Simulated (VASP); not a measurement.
Here is a VASP 6.6.1 calculation.

The input INCAR:

```
SYSTEM = Ni
PREC = Accurate
ENCUT = 600
EDIFF = 1E-6
ISMEAR = 1
SIGMA = 0.15
LREAL = .False.
LASPH = .True.
NELM = 120
ALGO = Normal
ISIF = 2
LWAVE = .False.
LCHARG = .True.
GGA = PE
LELF = .True.
LVHAR = .True.
NBANDS = 11
GGA_COMPAT = .False.
```

KPOINTS

```
Automatic mesh
0
Gamma
  14 14 14
  0 0 0
```

POSCAR

```
Ni
1.0
    0.0000000000      1.7678000000      1.7678000000
    1.7678000000      0.0000000000      1.7678000000
    1.7678000000      1.7678000000      0.0000000000
Ni
1
Direct
    0.0000000000      0.0000000000      0.0000000000
```

Potentials or basis: VASP PAW PBE potentials, release 64 (Ni).

Command:

```sh
$ cat potpaw_PBE.64/Ni/POTCAR > POTCAR
$ mpirun -np 1 vasp_std > vasp.out
```

(1) Predict the pressure.

(2) Predict the band gap on the k mesh.

## Answers

(1) -4.0 GPa.

(2) zero (band 5 reaches 9.12 eV, above the bottom of band 6 at 8.18 eV).

Caveat: the run has no spin polarisation.

Timing: the PBE single point behind this took 8.1 s of wall time on one MPI rank of Intel Xeon Platinum 8488C (Sapphire Rapids). The host was shared, so the time is rough.
